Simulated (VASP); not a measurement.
# Hf in VASP: single point with LDA

Aim: the single point of Hf with LDA.

All numbers are computed with VASP 6.6.1; they aren't measurements. Logs are shortened: lines on timing, memory, paths and dates and some standing lists are left out, and cuts for length are marked.

**1. The cell of the first run**

The cell holds a slab with vacuum, 3 atoms: a = 3.067 Å, b = 3.067 Å, c = 21.628 Å, α = 90.00°, β = 90.00°, γ = 120.00°.

**2. Single point, LDA**

File INCAR:

```
SYSTEM = Hf
  PREC = Accurate
  ENCUT = 400
  EDIFF = 1E-6
  ISMEAR = 1
  SIGMA = 0.1
  LREAL = .FALSE.
  LASPH = .TRUE.
  NELM = 120
  ALGO = Normal
  ISIF = 2
  LWAVE = .FALSE.
  LCHARG = .TRUE.
  LDIPOL = .TRUE.
  IDIPOL = 3
  DIPOL = 0.5 0.5 0.436
  LELF = .TRUE.
  LVHAR = .TRUE.
  LVACPOTAV = .TRUE.
  NBANDS = 22
  GGA_COMPAT = .FALSE.
  NELMDL = -8
```

File KPOINTS:

```
regular mesh
0
G
  12 12 1
  0 0 0
```

File POSCAR:

```
Hf
1.0
    3.0665687483      0.0000000000      0.0000000000
   -1.5332843741      2.6557264385      0.0000000000
    0.0000000000      0.0000000000     21.6279581142
Hf
3
Direct
    0.6666666667      0.3333333333      0.3236551487
    0.3333333333      0.6666666667      0.4325166995
    0.6666666667      0.3333333333      0.5515008661
```

Potentials or basis: VASP PAW LDA potentials, release 64 (Hf_pv).

Run with:

```sh
cat potpaw_LDA.64/Hf_pv/POTCAR > POTCAR
mpirun -np 1 vasp_std > vasp.out
```

OUTCAR:

```text
SYSTEM = Hf
   PREC = Accurate
   ENCUT = 400
   EDIFF = 1E-6
   ISMEAR = 1
   LREAL = .FALSE.
   LASPH = .TRUE.
   NELM = 120
   ISIF = 2
   NELMDL = -8

 ion  position               nearest neighbor table
   1  0.667  0.333  0.324-   2 2.95   2 2.95   2 2.95
   2  0.333  0.667  0.433-   1 2.95   1 2.95   1 2.95   3 3.12   3 3.12   3 3.12
   3  0.667  0.333  0.552-   2 3.12   2 3.12   2 3.12

  LATTYP: Found a hexagonal cell.
 ALAT       =     3.0665687483
 C/A-ratio  =     7.0528202331

  Lattice vectors:

 A1 = (   3.0665687483,   0.0000000000,   0.0000000000)
 A2 = (  -1.5332843741,   2.6557264385,   0.0000000000)
 A3 = (   0.0000000000,   0.0000000000,  21.6279581142)

Analysis of symmetry for initial positions (statically):
=====================================================================
 Subroutine PRICEL returns:
 Original cell was already a primitive cell.

 Routine SETGRP: Setting up the symmetry group for a
 hexagonal supercell.

 Subroutine GETGRP returns: Found  6 space group operations
 (whereof  6 operations were pure point group operations)
 out of a pool of 24 trial point group operations.

The static configuration has the point symmetry C_3v.

Analysis of symmetry for dynamics (positions and initial velocities):
=====================================================================
 Subroutine PRICEL returns:
 Original cell was already a primitive cell.

 Routine SETGRP: Setting up the symmetry group for a
 hexagonal supercell.

 Subroutine GETGRP returns: Found  6 space group operations
 (whereof  6 operations were pure point group operations)
 out of a pool of 24 trial point group operations.

The dynamic configuration has the point symmetry C_3v.

 Subroutine INISYM returns: Found  6 space group operations
 (whereof  6 operations are pure point group operations),
 and found     1 'primitive' translations

----------------------------------------------------------------------------------------

                                     Primitive cell

  volume of cell :     176.1374

  direct lattice vectors                    reciprocal lattice vectors
     3.066568748  0.000000000  0.000000000     0.326097369  0.188272404  0.000000000
    -1.533284374  2.655726438  0.000000000     0.000000000  0.376544807  0.000000000
     0.000000000  0.000000000 21.627958114     0.000000000  0.000000000  0.046236450

  length of vectors
     3.066568748  3.066568748 21.627958114     0.376544807  0.376544807  0.046236450

  position of ions in fractional coordinates (direct lattice)
     0.666666667  0.333333333  0.323655149
     0.333333333  0.666666667  0.432516699
     0.666666667  0.333333333  0.551500866

  ion indices of the primitive-cell ions
   primitive index   ion index
                 1           1
                 2           2
                 3           3

----------------------------------------------------------------------------------------

 KPOINTS: regular mesh

Automatic generation of k-mesh.
 Grid dimensions read from file:
 generate k-points for:   12   12    1

 Generating k-lattice:

  Cartesian coordinates                     Fractional coordinates (reciprocal lattice)
     0.027174781  0.015689367  0.000000000     0.083333333  0.000000000  0.000000000
     0.000000000  0.031378734  0.000000000     0.000000000  0.083333333  0.000000000
     0.000000000  0.000000000  0.046236450     0.000000000  0.000000000  1.000000000

  Length of vectors
     0.031378734  0.031378734  0.046236450

  Shift w.r.t. Gamma in fractional coordinates (k-lattice)
     0.000000000  0.000000000  0.000000000

 Subroutine IBZKPT returns following result:
 ===========================================

 Found     19 irreducible k-points:

 Following reciprocal coordinates:
            Coordinates               Weight
  0.000000  0.000000  0.000000      1.000000
  0.083333  0.000000  0.000000      6.000000
  0.166667  0.000000  0.000000      6.000000
  0.250000  0.000000  0.000000      6.000000
  0.333333 -0.000000  0.000000      6.000000
  0.416667  0.000000  0.000000      6.000000
[... 11 lines left out ...]
  0.333333  0.250000  0.000000     12.000000
  0.333333  0.333333  0.000000      2.000000
   k-points           NKPTS =     19   k-points in BZ     NKDIM =     19   number of bands    NBANDS=     22
   number of dos      NEDOS =    301   number of ions     NIONS =      3
   total plane-waves  NPLWV =  57600
   dimension x,y,z NGX =    20 NGY =   20 NGZ =  144
   dimension x,y,z NGXF=    40 NGYF=   40 NGZF=  288
   ions per type =               3
   NGX,Y,Z   is equivalent  to a cutoff of  10.84, 10.84, 11.07 a.u.
   NGXF,Y,Z  is equivalent  to a cutoff of  21.68, 21.68, 22.14 a.u.
 SYSTEM =  Hf
   PREC   = accura    normal or accurate (medium, high low for compatibility)
   ISTART =      0    job   : 0-new  1-cont  2-samecut
   ICHARG =      2    charge: 1-file 2-atom 10-const
   ISPIN  =      1    spin polarized calculation?
   LNONCOLLINEAR =      F non collinear calculations
   LSORBIT =      F    spin-orbit coupling
   LASPH  =      T    aspherical Exc in radial PAW
   ENCUT  =  400.0 eV  29.40 Ry    5.42 a.u.   5.00  5.00 35.27*2*pi/ulx,y,z
   NELM   =    120;   NELMIN=  2; NELMDL= -8     # of ELM steps
   EDIFF  = 0.1E-05   stopping-criterion for ELM
   LREAL  =      F    real-space projection
[... 7 lines left out ...]
   TEBEG  =    0.0;   TEEND  =   0.0 temperature during run
   PSTRESS=    0.0 pullay stress
   NELECT =      30.0000    total number of electrons
   NUPDOWN=      -1.0000    fix difference up-down
   EMIN   =  10.00;   EMAX   =-10.00  energy-range for DOS
   EFERMI =   0.00;   METHOD = LEGACY
   ISMEAR =     1;   SIGMA  =   0.10  broadening in eV -4-tet -1-fermi 0-gaus
   EFERMI_NEDOS =   21; number of points for ismear=-14 and -15
   IALGO  =     38    algorithm
   IMIX   =      4    mixing-type and parameters
     AMIX     =   0.40;   BMIX     =  1.00
     AMIX_MAG =   1.60;   BMIX_MAG =  1.00
  volume/ion in A,a.u.               =      58.71       396.21
  Fermi-wavevector in a.u.,A,eV,Ry     =   0.907468  1.714866 11.204377  0.823498
  Thomas-Fermi vector in A             =   2.031279
   LORBIT       =      0    0 simple, 1 ext, 2 COOP (PROOUT), +10 PAW based schemes
   GGA     = CA    functional components
   LHFCALC =     F    Hartree Fock is set to
   AEXX    =    0.0000 exact exchange contribution
   IVDW    =     0    specifies the selected vdW correction
   LEPSILON=     F    determine dielectric tensor
   LRPA    =     F    only Hartree local field effects (RPA)
 non-spin polarized calculation
 Methfessel and Paxton  Order N= 1 SIGMA  =   0.10
  energy-cutoff  :      400.00
  volume of cell :      176.14
 maximum number of plane-waves:      3243
 NGX is ok and might be reduce to    20

 dipolmoment           0.000000      0.000000      0.013105 electrons x Angstroem

 number of electron      30.0000004 magnetization

 dipolmoment           0.000000      0.000000     -0.006008 electrons x Angstroem

 Free energy of the ion-electron system (eV)
  ---------------------------------------------------
  ext. energy  EPLUGINS =         0.00000000
  ---------------------------------------------------
  free energy    TOTEN  =       -30.01928838 eV

  energy without entropy =      -30.01700899  energy(sigma->0) =      -30.01852858

 E-fermi :  -1.0175     XC(G=0):  -5.1518

 val. band max:       -1.0249139719   @ k =   0.4167   0.0000   0.0000
 cond. band min:      -1.0124391933   @ k =   0.0833   0.0000   0.0000
 fundamental gap:      0.0124747786
 Fermi energy:        -1.0174516106

 k-point     1 :       0.0000    0.0000    0.0000
  band No.  band energies     occupation
      1     -31.6658      2.00000
      2     -31.4342      2.00000
      3     -30.8977      2.00000
      4     -30.8977      2.00000
      5     -30.8398      2.00000
      6     -30.8398      2.00000
[... 14 lines left out ...]
     21       0.8966     -0.00000
     22       0.8966     -0.00000

 k-point     2 :       0.0833    0.0000    0.0000
  band No.  band energies     occupation
      1     -31.6483      2.00000
      2     -31.4298      2.00000
      3     -30.9596      2.00000
      4     -30.9115      2.00000
      5     -30.9114      2.00000
      6     -30.8545      2.00000
[... 14 lines left out ...]
     21       0.8025     -0.00000
     22       1.0997      0.00000

 k-point     3 :       0.1667    0.0000    0.0000
  band No.  band energies     occupation
      1     -31.6009      2.00000
      2     -31.4212      2.00000
      3     -31.1229      2.00000
      4     -31.0830      2.00000
      5     -30.9491      2.00000
      6     -30.8942      2.00000
[... 14 lines left out ...]
     21       1.1681      0.00000
     22       1.6879      0.00000

 k-point     4 :       0.2500    0.0000    0.0000
  band No.  band energies     occupation
      1     -31.5461      2.00000
      2     -31.4231      2.00000
      3     -31.3295      2.00000
      4     -31.2929      2.00000
      5     -31.0000      2.00000
      6     -30.9478      2.00000
[... 14 lines left out ...]
     21       1.9417      0.00000
     22       1.9727      0.00000

 k-point     5 :       0.3333   -0.0000    0.0000
  band No.  band energies     occupation
      1     -31.5938      2.00000
      2     -31.5317      2.00000
      3     -31.4488      2.00000
      4     -31.3875      2.00000
      5     -31.0505      2.00000
      6     -31.0005      2.00000
[... 292 lines left out ...]
 k-point    17 :       0.2500    0.2500    0.0000
  band No.  band energies     occupation
      1     -31.6167      2.00000
      2     -31.5690      2.00000
      3     -31.4602      2.00000
      4     -31.3337      2.00000
      5     -31.2676      2.00000
      6     -31.2476      2.00000
[... 14 lines left out ...]
     21       2.4097      0.00000
     22       2.7163      0.00000

 k-point    18 :       0.3333    0.2500    0.0000
  band No.  band energies     occupation
      1     -31.6190      2.00000
      2     -31.5813      2.00000
      3     -31.4565      2.00000
      4     -31.3592      2.00000
      5     -31.3408      2.00000
      6     -31.2975      2.00000
[... 14 lines left out ...]
     21       2.8964      0.00000
     22       3.2136      0.00000

 k-point    19 :       0.3333    0.3333    0.0000
  band No.  band energies     occupation
      1     -31.5434      2.00000
      2     -31.5030      2.00000
      3     -31.4671      2.00000
      4     -31.4574      2.00000
      5     -31.4401      2.00000
      6     -31.2908      2.00000
[... 14 lines left out ...]
     21       2.9664      0.00000
     22       3.4534      0.00000

------------------------ aborting loop because EDIFF is reached ----------------------------------------

  FORCE on cell =-STRESS in cart. coord.  units (eV):
  Direction    XX          YY          ZZ          XY          YZ          ZX
  --------------------------------------------------------------------------------------
  -------------------------------------------------------------------------------------
  Total       -1.2154723     -1.2154723     -1.0077282     -0.0000000      0.0000000      0.0000000
  in kB      -11.0561539    -11.0561539     -9.1664765     -0.0000000      0.0000000      0.0000000
  external PRESSURE =     -10.4262615 kB  Pullay stress =       0.0000000 kB

 VOLUME and BASIS-vectors are now :
 -----------------------------------------------------------------------------
  energy-cutoff  :      400.00
  volume of cell :      176.14
      direct lattice vectors                 reciprocal lattice vectors
     3.066568748  0.000000000  0.000000000     0.326097369  0.188272404  0.000000000
    -1.533284374  2.655726438  0.000000000     0.000000000  0.376544807  0.000000000
     0.000000000  0.000000000 21.627958114     0.000000000  0.000000000  0.046236450

 POSITION                                       TOTAL-FORCE (eV/Angst)
 -----------------------------------------------------------------------------------
      1.53328      0.88524      7.00000        -0.000000      0.000000     -0.153961
     -0.00000      1.77048      9.35445         0.000000      0.000000      0.674460
      1.53328      0.88524     11.92784         0.000000     -0.000000     -0.520500
 -----------------------------------------------------------------------------------
    total drift:                               -0.000000      0.000000      0.000293

  FREE ENERGIE OF THE ION-ELECTRON SYSTEM (eV)
  ---------------------------------------------------
  free  energy   TOTEN  =       -30.0192883774 eV

  energy  without entropy=      -30.0170089936  energy(sigma->0) =      -30.01852858

 vacuum level on the upper side and lower side of the slab         3.492         3.628
```

Run time: 2.1 min. Hardware: 1 thread of Intel Xeon 8481C, shared host; peak memory 0.21 GiB.

What came out:

* Free energy: -30.0193 eV
* Largest force: 0.674 eV/Å
* Band gap on the k mesh: zero (bands 15 and 16 overlap by 1.02 eV)

Forces in eV/Å, atoms in the order of the input:
```
Hf   0.000  0.000 -0.154
Hf   0.000  0.000  0.674
Hf   0.000  0.000 -0.520
```

Caveat: spin-orbit coupling is left out, which moves the levels of the heavy elements.
